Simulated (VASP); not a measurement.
# KCl (I4/mmm) in VASP: single point with r2SCAN

Aim: the single point of KCl with r2SCAN.

Program: VASP 6.6.1. These are calculated values, not measurements. Logs are shortened: lines on timing, memory, paths and dates and some standing lists are left out, and cuts for length are marked.

### 1 The cell of the first run

Symmetry: I4/mmm, No. 139, tetragonal system. The conventional cell has a = 4.539 Å, b = 4.539 Å, c = 6.261 Å, α = 90.00°, β = 90.00°, γ = 90.00°. K (site symmetry 4/mmm) has 6 Cl at 3.13 to 3.21 Å within 4.1 Å. Cl (site symmetry 4/mmm) has 6 K at 3.13 to 3.21 Å within 4.1 Å.

### 2 Single point, r2SCAN (film at in-plane strain +0.02)

File POSCAR:

```
KCl
1.0
    3.2093994000      3.2093994000      0.0000000000
   -3.2093994000      3.2093994000      0.0000000000
    0.0000000000      3.2093994000      3.1304078548
K Cl
1 1
Direct
    0.0000000000      0.0000000000      0.0000000000
    0.5000000000      0.5000000000      0.0000000000
```

File INCAR.step1:

```
ALGO = Normal
EDIFF = 1E-5
ENCUT = 550
GGA = PE
GGA_COMPAT = False
ISMEAR = 0
LASPH = True
LCHARG = False
LREAL = False
LWAVE = True
NBANDS = 15
NELM = 120
PREC = Accurate
SIGMA = 0.01
```

File INCAR.step2:

```
ALGO = Normal
EDIFF = 1E-6
ENCUT = 550
GGA_COMPAT = False
ISIF = 2
ISMEAR = 0
ISTART = 1
LASPH = True
LCHARG = False
LMIXTAU = True
LREAL = False
LWAVE = False
METAGGA = R2SCAN
NBANDS = 15
NELM = 120
PREC = Accurate
SIGMA = 0.01
```

File KPOINTS:

```
k-points
0
Gamma
  6 6 6
```

Potentials or basis: VASP PAW PBE potentials, release 64 (K_sv, Cl).

Run with:

```console
$ cat potpaw_PBE.64/K_sv/POTCAR potpaw_PBE.64/Cl/POTCAR > POTCAR
$ cp INCAR.step1 INCAR
$ mpirun -np 1 vasp_std > vasp.out
$ cp INCAR.step2 INCAR
$ mpirun -np 1 vasp_std > vasp.out
```

OUTCAR:

```text
EDIFF = 1E-6
   ENCUT = 550
   ISIF = 2
   ISMEAR = 0
   ISTART = 1
   LASPH = True
   LREAL = False
   METAGGA = R2SCAN
   NELM = 120
   PREC = Accurate

 ion  position               nearest neighbor table
   1  0.000  0.000  0.000-   2 3.13   2 3.13   2 3.21   2 3.21   2 3.21   2 3.21
   2  0.500  0.500  0.000-   1 3.13   1 3.13   1 3.21   1 3.21   1 3.21   1 3.21

  LATTYP: Found a body centered tetragonal cell.
 ALAT       =     4.5387761586
 C/A-ratio  =     1.3794061419

  Lattice vectors:

 A1 = (   3.2093994000,   0.0000000000,  -3.1304078548)
 A2 = (  -3.2093994000,   0.0000000000,  -3.1304078548)
 A3 = (   0.0000000000,   3.2093994000,   3.1304078548)

Analysis of symmetry for initial positions (statically):
=====================================================================
 Subroutine PRICEL returns:
 Original cell was already a primitive cell.

 Routine SETGRP: Setting up the symmetry group for a
 body centered tetragonal supercell.

 Subroutine GETGRP returns: Found 16 space group operations
 (whereof 16 operations were pure point group operations)
 out of a pool of 16 trial point group operations.

The static configuration has the point symmetry D_4h.

Analysis of symmetry for dynamics (positions and initial velocities):
=====================================================================
 Subroutine PRICEL returns:
 Original cell was already a primitive cell.

 Routine SETGRP: Setting up the symmetry group for a
 body centered tetragonal supercell.

 Subroutine GETGRP returns: Found 16 space group operations
 (whereof 16 operations were pure point group operations)
 out of a pool of 16 trial point group operations.

The dynamic configuration has the point symmetry D_4h.

 Subroutine INISYM returns: Found 16 space group operations
 (whereof 16 operations are pure point group operations),
 and found     1 'primitive' translations

----------------------------------------------------------------------------------------

                                     Primitive cell

  volume of cell :      64.4879

  direct lattice vectors                    reciprocal lattice vectors
     3.209399400  3.209399400  0.000000000     0.155792389  0.155792389 -0.159723596
    -3.209399400  3.209399400  0.000000000    -0.155792389  0.155792389 -0.159723596
     0.000000000  3.209399400  3.130407855     0.000000000  0.000000000  0.319447192

  length of vectors
     4.538776159  4.538776159  4.483268656     0.272128948  0.272128948  0.319447192

  position of ions in fractional coordinates (direct lattice)
     0.000000000  0.000000000  0.000000000
     0.500000000  0.500000000  0.000000000

  ion indices of the primitive-cell ions
   primitive index   ion index
                 1           1
                 2           2

----------------------------------------------------------------------------------------

 KPOINTS: k-points

Automatic generation of k-mesh.
 Grid dimensions read from file:
 generate k-points for:    6    6    6

 Generating k-lattice:

  Cartesian coordinates                     Fractional coordinates (reciprocal lattice)
     0.025965398  0.025965398 -0.026620599     0.166666667  0.000000000 -0.000000000
    -0.025965398  0.025965398 -0.026620599     0.000000000  0.166666667 -0.000000000
     0.000000000  0.000000000  0.053241199     0.000000000  0.000000000  0.166666667

  Length of vectors
     0.045354825  0.045354825  0.053241199

  Shift w.r.t. Gamma in fractional coordinates (k-lattice)
     0.000000000  0.000000000  0.000000000

 Subroutine IBZKPT returns following result:
 ===========================================

 Found     30 irreducible k-points:

 Following reciprocal coordinates:
            Coordinates               Weight
  0.000000  0.000000  0.000000      1.000000
  0.166667  0.000000  0.000000      8.000000
  0.333333  0.000000 -0.000000      8.000000
  0.500000  0.000000 -0.000000      4.000000
  0.166667  0.166667  0.000000      8.000000
  0.333333  0.166667 -0.000000     16.000000
[... 16 lines left out ...]
 -0.333333 -0.333333  0.166667      4.000000
 -0.166667 -0.333333  0.166667     16.000000
 [... further k-points ...]
   k-points           NKPTS =     30   k-points in BZ     NKDIM =     30   number of bands    NBANDS=     15
   number of dos      NEDOS =    301   number of ions     NIONS =      2
   total plane-waves  NPLWV =  46656
   dimension x,y,z NGX =    36 NGY =   36 NGZ =   36
   dimension x,y,z NGXF=    72 NGYF=   72 NGZF=   72
   ions per type =               1   1
   NGX,Y,Z   is equivalent  to a cutoff of  13.19, 13.19, 13.35 a.u.
   NGXF,Y,Z  is equivalent  to a cutoff of  26.37, 26.37, 26.70 a.u.
 SYSTEM =  unknown system
   PREC   = accura    normal or accurate (medium, high low for compatibility)
   ISTART =      1    job   : 0-new  1-cont  2-samecut
   ICHARG =      0    charge: 1-file 2-atom 10-const
   ISPIN  =      1    spin polarized calculation?
   LNONCOLLINEAR =      F non collinear calculations
   LSORBIT =      F    spin-orbit coupling
   LASPH  =      T    aspherical Exc in radial PAW
   ENCUT  =  550.0 eV  40.42 Ry    6.36 a.u.   8.68  8.68  8.57*2*pi/ulx,y,z
   NELM   =    120;   NELMIN=  2; NELMDL=  0     # of ELM steps
   EDIFF  = 0.1E-05   stopping-criterion for ELM
   LREAL  =      F    real-space projection
   EDIFFG = 0.1E-04   stopping-criterion for IOM
   NSW    =      0    number of steps for IOM
   IBRION =     -1    ionic relax: 0-MD 1-quasi-New 2-CG
   NFREE  =      0    steps in history (QN), initial steepest desc. (CG)
   ISIF   =      2    stress and relaxation
   ISYM   =      2    0-nonsym 1-usesym 2-fastsym
   POTIM  = 0.5000    time-step for ionic-motion
   TEBEG  =    0.0;   TEEND  =   0.0 temperature during run
   PSTRESS=    0.0 pullay stress
   NELECT =      16.0000    total number of electrons
   NUPDOWN=      -1.0000    fix difference up-down
   EMIN   =  10.00;   EMAX   =-10.00  energy-range for DOS
   EFERMI =   0.00;   METHOD = LEGACY
   ISMEAR =     0;   SIGMA  =   0.01  broadening in eV -4-tet -1-fermi 0-gaus
   EFERMI_NEDOS =   21; number of points for ismear=-14 and -15
   IALGO  =     38    algorithm
   IMIX   =      4    mixing-type and parameters
     AMIX     =   0.40;   BMIX     =  1.00
     AMIX_MAG =   1.60;   BMIX_MAG =  1.00
  volume/ion in A,a.u.               =      32.24       217.59
  Fermi-wavevector in a.u.,A,eV,Ry     =   1.028700  1.943961 14.398003  1.058223
  Thomas-Fermi vector in A             =   2.162710
   LORBIT       =      0    0 simple, 1 ext, 2 COOP (PROOUT), +10 PAW based schemes
   METAGGA = R2SCAN    functional components
   LHFCALC =     F    Hartree Fock is set to
   AEXX    =    0.0000 exact exchange contribution
   IVDW    =     0    specifies the selected vdW correction
   LEPSILON=     F    determine dielectric tensor
   LRPA    =     F    only Hartree local field effects (RPA)
 non-spin polarized calculation
 Gauss-broadening in eV      SIGMA  =   0.01
  energy-cutoff  :      550.00
  volume of cell :       64.49
 maximum number of plane-waves:      1903
   NGX = 17   NGY = 17   NGZ = 17

 number of electron      15.9999998 magnetization

 Free energy of the ion-electron system (eV)
  ---------------------------------------------------
  ext. energy  EPLUGINS =         0.00000000
  ---------------------------------------------------
  free energy    TOTEN  =       -16.50035243 eV

  energy without entropy =      -16.50035243  energy(sigma->0) =      -16.50035243

 E-fermi :  -2.3063     XC(G=0):  -7.7987

 val. band max:       -2.3860375313   @ k =   0.0000   0.0000   0.0000
 cond. band min:       3.3111631986   @ k =   0.0000   0.0000   0.0000
 fundamental gap:      5.6972007299
 Fermi energy:        -2.3063008265

 k-point     1 :       0.0000    0.0000    0.0000
  band No.  band energies     occupation
      1     -30.7498      2.00000
      2     -15.0288      2.00000
      3     -13.4421      2.00000
      4     -13.4421      2.00000
      5     -13.4379      2.00000
      6      -2.4015      2.00000
      7      -2.4015      2.00000
      8      -2.3860      2.00000
      9       3.3112      0.00000
     10       6.5711      0.00000
     11       6.5711      0.00000
     12       6.7260      0.00000
     13       7.5798      0.00000
     14       7.7123      0.00000
     15      10.8465      0.00000

 k-point     2 :       0.1667    0.0000    0.0000
  band No.  band energies     occupation
      1     -30.7476      2.00000
      2     -15.0697      2.00000
      3     -13.4448      2.00000
      4     -13.4410      2.00000
      5     -13.3855      2.00000
      6      -2.6849      2.00000
      7      -2.4777      2.00000
      8      -2.4700      2.00000
      9       3.9255      0.00000
     10       6.3918      0.00000
     11       6.9234      0.00000
     12       7.0183      0.00000
     13       7.9372      0.00000
     14       8.0833      0.00000
     15      11.8393      0.00000

 k-point     3 :       0.3333    0.0000   -0.0000
  band No.  band energies     occupation
      1     -30.7433      2.00000
      2     -15.1447      2.00000
      3     -13.4503      2.00000
      4     -13.4433      2.00000
      5     -13.2825      2.00000
      6      -3.1710      2.00000
      7      -2.6231      2.00000
      8      -2.6199      2.00000
      9       5.1235      0.00000
     10       6.3913      0.00000
     11       7.8802      0.00000
     12       7.9470      0.00000
     13       8.8394      0.00000
     14       9.0231      0.00000
     15      11.1170      0.00000

 k-point     4 :       0.5000    0.0000   -0.0000
  band No.  band energies     occupation
      1     -30.7411      2.00000
      2     -15.1794      2.00000
      3     -13.4530      2.00000
      4     -13.4444      2.00000
      5     -13.2335      2.00000
      6      -3.3835      2.00000
      7      -2.6925      2.00000
      8      -2.6916      2.00000
      9       5.6338      0.00000
     10       6.7056      0.00000
     11       8.7970      0.00000
     12       8.8335      0.00000
     13       9.5533      0.00000
     14       9.7735      0.00000
     15      10.3652      0.00000
[... 307 lines left out ...]
 k-point    22 :      -0.1667    0.5000    0.1667
  band No.  band energies     occupation
      1     -30.7407      2.00000
      2     -15.0587      2.00000
      3     -13.4917      2.00000
      4     -13.4740      2.00000
      5     -13.3668      2.00000
      6      -3.0957      2.00000
      7      -2.6825      2.00000
      8      -2.6720      2.00000
      9       5.6477      0.00000
     10       5.9466      0.00000
     11       8.2113      0.00000
     12       8.7625      0.00000
     13       8.9567      0.00000
     14       9.2014      0.00000
     15      10.0906      0.00000

 k-point    23 :      -0.3333   -0.3333    0.1667
  band No.  band energies     occupation
      1     -30.7387      2.00000
      2     -14.9891      2.00000
      3     -13.5446      2.00000
      4     -13.5057      2.00000
      5     -13.4043      2.00000
      6      -2.9673      2.00000
      7      -2.7735      2.00000
      8      -2.7290      2.00000
      9       5.3828      0.00000
     10       6.9418      0.00000
     11       7.4319      0.00000
     12       8.5337      0.00000
     13       9.2470      0.00000
     14      10.0468      0.00000
     15      10.4931      0.00000

 k-point    24 :      -0.1667   -0.3333    0.1667
  band No.  band energies     occupation
      1     -30.7391      2.00000
      2     -15.0529      2.00000
      3     -13.5069      2.00000
      4     -13.4883      2.00000
      5     -13.3570      2.00000
      6      -3.0629      2.00000
      7      -2.8165      2.00000
      8      -2.7214      2.00000
      9       6.0224      0.00000
     10       6.2783      0.00000
     11       8.1279      0.00000
     12       8.3456      0.00000
     13       9.4928      0.00000
     14      10.0391      0.00000
     15      10.1969      0.00000

 [... further k-points ...]

------------------------ aborting loop because EDIFF is reached ----------------------------------------

  FORCE on cell =-STRESS in cart. coord.  units (eV):
  Direction    XX          YY          ZZ          XY          YZ          ZX
  --------------------------------------------------------------------------------------
  -------------------------------------------------------------------------------------
  Total       -0.3543427     -0.3543427      0.0018712      0.0000000      0.0000000      0.0000000
  in kB       -8.8035042     -8.8035042      0.0464885      0.0000000      0.0000000      0.0000000
  external PRESSURE =      -5.8535066 kB  Pullay stress =       0.0000000 kB

 VOLUME and BASIS-vectors are now :
 -----------------------------------------------------------------------------
  energy-cutoff  :      550.00
  volume of cell :       64.49
      direct lattice vectors                 reciprocal lattice vectors
     3.209399400  3.209399400  0.000000000     0.155792389  0.155792389 -0.159723596
    -3.209399400  3.209399400  0.000000000    -0.155792389  0.155792389 -0.159723596
     0.000000000  3.209399400  3.130407855     0.000000000  0.000000000  0.319447192

 POSITION                                       TOTAL-FORCE (eV/Angst)
 -----------------------------------------------------------------------------------
      0.00000      0.00000      0.00000        -0.000000     -0.000000      0.000000
      0.00000      3.20940      0.00000         0.000000      0.000000      0.000000
 -----------------------------------------------------------------------------------
    total drift:                               -0.000000      0.000000     -0.000000

  FREE ENERGIE OF THE ION-ELECTRON SYSTEM (eV)
  ---------------------------------------------------
  free  energy   TOTEN  =       -16.5003524260 eV

  energy  without entropy=      -16.5003524260  energy(sigma->0) =      -16.50035243
```

Run time: 3.8 min. Hardware: 1 thread of Intel Xeon 8259CL, shared host; peak memory 0.22 GiB.

What came out:

- Free energy: -16.5004 eV
- Pressure: -0.6 GPa
- Band gap on the k mesh: 5.70 eV

Caveat: the cell differs from its parent crystal (film at in-plane strain +0.02); the PAW data sets were made with another functional, which shifts forces and pressure a little.
